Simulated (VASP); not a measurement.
# Nb (Im-3m) in VASP: single point with r2SCAN+U

Aim: the single point of Nb with r2SCAN+U.

Everything below comes from runs of VASP 6.6.1. Logs are shortened: lines on timing, memory, paths and dates and some standing lists are left out, and cuts for length are marked.

## 1. The cell of the first run

The structure is cubic, space group Im-3m (No. 229). Conventional cell: a = 3.305 Å, b = 3.305 Å, c = 3.305 Å, α = 90.00°, β = 90.00°, γ = 90.00°. Nb (site symmetry m-3m) has 14 Nb at 2.86 to 3.30 Å within 3.8 Å.

## 2. Single point, r2SCAN+U

Input file POSCAR:

```
Nb
1.0
   -1.6522847899      1.6522847899      1.6522847899
    1.6522847899     -1.6522847899      1.6522847899
    1.6522847899      1.6522847899     -1.6522847899
Nb
1
Direct
    0.0000000000      0.0000000000      0.0000000000
```

Input file INCAR.step1:

```
PREC = Accurate
ENCUT = 550
ISMEAR = 0
SIGMA = 0.1
LREAL = F
LASPH = T
NELM = 200
LMAXMIX = 4
LDAU = T
LDAUTYPE = 2
LDAUL = 2
LDAUU = 6
LDAUJ = 0
NBANDS = 12
GGA = PE
ALGO = Normal
EDIFF = 1E-5
LWAVE = T
LCHARG = F
GGA_COMPAT = F
```

Input file INCAR.step2:

```
PREC = Accurate
ENCUT = 550
EDIFF = 1E-6
ISMEAR = 0
SIGMA = 0.1
LREAL = F
LASPH = T
NELM = 200
ALGO = Normal
ISIF = 2
LWAVE = F
LCHARG = T
LMAXMIX = 4
LDAU = T
LDAUTYPE = 2
LDAUL = 2
LDAUU = 6
LDAUJ = 0
LDAUPRINT = 1
METAGGA = R2SCAN
LMIXTAU = T
LELF = T
LVHAR = T
NBANDS = 12
ISTART = 1
GGA_COMPAT = F
```

Input file KPOINTS:

```
Automatic mesh
0
Gamma
  18 18 18
  0.5 0.5 0.5
```

Potentials or basis: VASP PAW PBE potentials, release 64 (Nb_sv).

Run with:

```
$ cat potpaw_PBE.64/Nb_sv/POTCAR > POTCAR
$ cp INCAR.step1 INCAR
$ mpirun -np 1 vasp_std > vasp.out
$ cp INCAR.step2 INCAR
$ mpirun -np 1 vasp_std > vasp.out
```

OUTCAR:

```text
PREC = Accurate
   ENCUT = 550
   EDIFF = 1E-6
   ISMEAR = 0
   LREAL = F
   LASPH = T
   NELM = 200
   ISIF = 2
   METAGGA = R2SCAN
   ISTART = 1

 ion  position               nearest neighbor table
   1  0.000  0.000  0.000-

  LATTYP: Found a body centered cubic cell.
 ALAT       =     3.3045695798

  Lattice vectors:

 A1 = (  -1.6522847899,   1.6522847899,   1.6522847899)
 A2 = (   1.6522847899,  -1.6522847899,   1.6522847899)
 A3 = (   1.6522847899,   1.6522847899,  -1.6522847899)

Analysis of symmetry for initial positions (statically):
=====================================================================
 Subroutine PRICEL returns:
 Original cell was already a primitive cell.

 Routine SETGRP: Setting up the symmetry group for a
 body centered cubic supercell.

 Subroutine GETGRP returns: Found 48 space group operations
 (whereof 48 operations were pure point group operations)
 out of a pool of 48 trial point group operations.

The static configuration has the point symmetry O_h .

Analysis of symmetry for dynamics (positions and initial velocities):
=====================================================================
 Subroutine PRICEL returns:
 Original cell was already a primitive cell.

 Routine SETGRP: Setting up the symmetry group for a
 body centered cubic supercell.

 Subroutine GETGRP returns: Found 48 space group operations
 (whereof 48 operations were pure point group operations)
 out of a pool of 48 trial point group operations.

The dynamic configuration has the point symmetry O_h .

 Subroutine INISYM returns: Found 48 space group operations
 (whereof 48 operations are pure point group operations),
 and found     1 'primitive' translations

----------------------------------------------------------------------------------------

                                     Primitive cell

  volume of cell :      18.0432

  direct lattice vectors                    reciprocal lattice vectors
    -1.652284790  1.652284790  1.652284790     0.000000000  0.302611271  0.302611271
     1.652284790 -1.652284790  1.652284790     0.302611271  0.000000000  0.302611271
     1.652284790  1.652284790 -1.652284790     0.302611271  0.302611271  0.000000000

  length of vectors
     2.861841205  2.861841205  2.861841205     0.427956963  0.427956963  0.427956963

  position of ions in fractional coordinates (direct lattice)
     0.000000000  0.000000000  0.000000000

  ion indices of the primitive-cell ions
   primitive index   ion index
                 1           1

----------------------------------------------------------------------------------------

 KPOINTS: Automatic mesh

Automatic generation of k-mesh.
 Grid dimensions read from file:
 generate k-points for:   18   18   18

 Generating k-lattice:

  Cartesian coordinates                     Fractional coordinates (reciprocal lattice)
     0.000000000  0.016811737  0.016811737     0.055555556  0.000000000  0.000000000
     0.016811737  0.000000000  0.016811737     0.000000000  0.055555556  0.000000000
     0.016811737  0.016811737  0.000000000     0.000000000  0.000000000  0.055555556

  Length of vectors
     0.023775387  0.023775387  0.023775387

  Shift w.r.t. Gamma in fractional coordinates (k-lattice)
     0.500000000  0.500000000  0.500000000

 Subroutine IBZKPT returns following result:
 ===========================================

 Found    190 irreducible k-points:

 Following reciprocal coordinates:
            Coordinates               Weight
[... 38 lines left out ...]
   LNONCOLLINEAR =      F non collinear calculations
   LSORBIT =      F    spin-orbit coupling
   LASPH  =      T    aspherical Exc in radial PAW
   ENCUT  =  550.0 eV  40.42 Ry    6.36 a.u.   5.47  5.47  5.47*2*pi/ulx,y,z
   NELM   =    200;   NELMIN=  2; NELMDL=  0     # of ELM steps
   EDIFF  = 0.1E-05   stopping-criterion for ELM
   LREAL  =      F    real-space projection
   EDIFFG = 0.1E-04   stopping-criterion for IOM
   NSW    =      0    number of steps for IOM
   IBRION =     -1    ionic relax: 0-MD 1-quasi-New 2-CG
   NFREE  =      0    steps in history (QN), initial steepest desc. (CG)
   ISIF   =      2    stress and relaxation
   ISYM   =      2    0-nonsym 1-usesym 2-fastsym
   POTIM  = 0.5000    time-step for ionic-motion
   TEBEG  =    0.0;   TEEND  =   0.0 temperature during run
   PSTRESS=    0.0 pullay stress
   NELECT =      13.0000    total number of electrons
   NUPDOWN=      -1.0000    fix difference up-down
   EMIN   =  10.00;   EMAX   =-10.00  energy-range for DOS
   EFERMI =   0.00;   METHOD = LEGACY
   ISMEAR =     0;   SIGMA  =   0.10  broadening in eV -4-tet -1-fermi 0-gaus
   EFERMI_NEDOS =   21; number of points for ismear=-14 and -15
   IALGO  =     38    algorithm
   IMIX   =      4    mixing-type and parameters
     AMIX     =   0.40;   BMIX     =  1.00
     AMIX_MAG =   1.60;   BMIX_MAG =  1.00
  volume/ion in A,a.u.               =      18.04       121.76
  Fermi-wavevector in a.u.,A,eV,Ry     =   1.467634  2.773426 29.306256  2.153949
  Thomas-Fermi vector in A             =   2.583228
   LORBIT       =      0    0 simple, 1 ext, 2 COOP (PROOUT), +10 PAW based schemes
 LDA+U is selected, type is set to LDAUTYPE =  2
   angular momentum for each species LDAUL =     2
   U (eV)           for each species LDAUU =   6.0
   J (eV)           for each species LDAUJ =   0.0
   METAGGA = R2SCAN    functional components
   LHFCALC =     F    Hartree Fock is set to
   AEXX    =    0.0000 exact exchange contribution
   IVDW    =     0    specifies the selected vdW correction
   LEPSILON=     F    determine dielectric tensor
   LRPA    =     F    only Hartree local field effects (RPA)
 non-spin polarized calculation
 Gauss-broadening in eV      SIGMA  =   0.10
  energy-cutoff  :      550.00
  volume of cell :       18.04
 maximum number of plane-waves:       543
 NGX is ok and might be reduce to    24

atom =   1  type =  1  l = 2

 onsite density matrix

spin component  1

  0.2351 -0.0000  0.0000 -0.0000  0.0000
 -0.0000  0.2351 -0.0000 -0.0000 -0.0000
  0.0000 -0.0000  0.1568 -0.0000 -0.0000
 -0.0000 -0.0000 -0.0000  0.2351 -0.0000
  0.0000 -0.0000 -0.0000 -0.0000  0.1568

spin component  2

  0.2351 -0.0000  0.0000 -0.0000  0.0000
 -0.0000  0.2351 -0.0000 -0.0000 -0.0000
  0.0000 -0.0000  0.1568 -0.0000 -0.0000
 -0.0000 -0.0000 -0.0000  0.2351 -0.0000
  0.0000 -0.0000 -0.0000 -0.0000  0.1568

 occupancies and eigenvectors

  o =  0.1568  v =  0.0000 -0.0000  0.9835 -0.0000  0.1808  0.0000  0.0000  0.0000  0.0000  0.0000      0.0000  0.0000  0.0000  0.0000  0.0000  0.0000  0.0000  0.0000  0.0000  0.0000
  o =  0.1568  v =  0.0000  0.0000  0.0000  0.0000  0.0000  0.0000 -0.0000  0.9835 -0.0000  0.1808      0.0000  0.0000  0.0000  0.0000  0.0000  0.0000  0.0000  0.0000  0.0000  0.0000
  o =  0.1568  v =  0.0000  0.0000  0.1808 -0.0000 -0.9835  0.0000  0.0000  0.0000  0.0000  0.0000      0.0000  0.0000  0.0000  0.0000  0.0000  0.0000  0.0000  0.0000  0.0000  0.0000
  o =  0.1568  v =  0.0000  0.0000  0.0000  0.0000  0.0000  0.0000  0.0000  0.1808 -0.0000 -0.9835      0.0000  0.0000  0.0000  0.0000  0.0000  0.0000  0.0000  0.0000  0.0000  0.0000
  o =  0.2351  v =  0.0000  0.0000  0.0000  0.0000  0.0000  1.0000  0.0000  0.0000  0.0000  0.0000      0.0000  0.0000  0.0000  0.0000  0.0000  0.0000  0.0000  0.0000  0.0000  0.0000
  o =  0.2351  v =  1.0000  0.0000  0.0000  0.0000  0.0000  0.0000  0.0000  0.0000  0.0000  0.0000      0.0000  0.0000  0.0000  0.0000  0.0000  0.0000  0.0000  0.0000  0.0000  0.0000
  o =  0.2351  v =  0.0000  0.0000  0.0000  0.0000  0.0000  0.0000  0.9999  0.0000  0.0116  0.0000      0.0000  0.0000  0.0000  0.0000  0.0000  0.0000  0.0000  0.0000  0.0000  0.0000
  o =  0.2351  v =  0.0000  0.9999  0.0000  0.0116  0.0000  0.0000  0.0000  0.0000  0.0000  0.0000      0.0000  0.0000  0.0000  0.0000  0.0000  0.0000  0.0000  0.0000  0.0000  0.0000
  o =  0.2351  v =  0.0000 -0.0116  0.0000  0.9999 -0.0000  0.0000  0.0000  0.0000  0.0000  0.0000      0.0000  0.0000  0.0000  0.0000  0.0000  0.0000  0.0000  0.0000  0.0000  0.0000
  o =  0.2351  v =  0.0000  0.0000  0.0000  0.0000  0.0000  0.0000 -0.0116  0.0000  0.9999 -0.0000      0.0000  0.0000  0.0000  0.0000  0.0000  0.0000  0.0000  0.0000  0.0000  0.0000

 number of electron      13.0000000 magnetization

 Free energy of the ion-electron system (eV)
  ---------------------------------------------------
  ext. energy  EPLUGINS =         0.00000000
  ---------------------------------------------------
  free energy    TOTEN  =       -19.62710367 eV

  energy without entropy =      -19.62038544  energy(sigma->0) =      -19.62374455

 E-fermi :  11.7964     XC(G=0): -13.6801

 val. band max:       11.7903789007   @ k =  -0.3611  -0.4722   0.1944
 cond. band min:      11.8199878651   @ k =  -0.4167  -0.4167   0.0278
 fundamental gap:      0.0296089645
 Fermi energy:        11.7963901836

 k-point     1 :       0.0278    0.0278    0.0278
  band No.  band energies     occupation
      1     -45.5026      2.00000
      2     -20.0749      2.00000
      3     -20.0080      2.00000
      4     -20.0080      2.00000
      5       4.8896      2.00000
      6      12.4493      0.00000
      7      12.4493      0.00000
      8      12.7805      0.00000
      9      15.9746      0.00000
     10      15.9746      0.00000
     11      26.0813      0.00000
     12      26.4099      0.00000
[... 331 lines left out ...]
 k-point    24 :       0.4167    0.1389    0.0278
  band No.  band energies     occupation
      1     -45.2447      2.00000
      2     -21.3018      2.00000
      3     -20.5426      2.00000
      4     -20.1124      2.00000
      5       8.4593      2.00000
      6      10.2977      2.00000
      7      12.3520      0.00000
      8      15.9677      0.00000
      9      17.0482      0.00000
     10      20.0375      0.00000
     11      23.2904      0.00000
     12      24.3623      0.00000

 [... further k-points ...]

------------------------ aborting loop because EDIFF is reached ----------------------------------------

  FORCE on cell =-STRESS in cart. coord.  units (eV):
  Direction    XX          YY          ZZ          XY          YZ          ZX
  --------------------------------------------------------------------------------------
  -------------------------------------------------------------------------------------
  Total        2.2093666      2.2093666      2.2093666      0.0000000      0.0000000      0.0000000
  in kB      196.1840306    196.1840306    196.1840306      0.0000000      0.0000000      0.0000000
  external PRESSURE =     196.1840306 kB  Pullay stress =       0.0000000 kB

 VOLUME and BASIS-vectors are now :
 -----------------------------------------------------------------------------
  energy-cutoff  :      550.00
  volume of cell :       18.04
      direct lattice vectors                 reciprocal lattice vectors
    -1.652284790  1.652284790  1.652284790     0.000000000  0.302611271  0.302611271
     1.652284790 -1.652284790  1.652284790     0.302611271  0.000000000  0.302611271
     1.652284790  1.652284790 -1.652284790     0.302611271  0.302611271  0.000000000

 POSITION                                       TOTAL-FORCE (eV/Angst)
 -----------------------------------------------------------------------------------
      0.00000      0.00000      0.00000        -0.000000      0.000000     -0.000000
 -----------------------------------------------------------------------------------
    total drift:                                0.000000      0.000000     -0.000000

  FREE ENERGIE OF THE ION-ELECTRON SYSTEM (eV)
  ---------------------------------------------------
  free  energy   TOTEN  =       -19.6271036714 eV

  energy  without entropy=      -19.6203854369  energy(sigma->0) =      -19.62374455
```

It took 1.7 min on 1 thread of Intel Xeon (Emerald Rapids), shared host; peak memory 0.18 GiB.

What came out:

- Free energy: -19.6271 eV
- Pressure: 19.6 GPa
- Band gap on the k mesh: zero (an odd number of electrons rules out a gap without spin polarisation)

Eigenvalues of the final occupation matrices:
```csv
site,spin,trace,eigenvalues
site 1 d,1,1.02,0.16 0.16 0.24 0.24 0.24
site 1 d,2,1.02,0.16 0.16 0.24 0.24 0.24
```

Caveat: the cell stands under pressure; the PAW data sets were made with another functional, which shifts forces and pressure a little; U without spin polarisation on a metal has little footing; the U is typed as a test and isn't derived for this compound.

The gap in the log of VASP goes by the Fermi energy; the results here count the filled bands.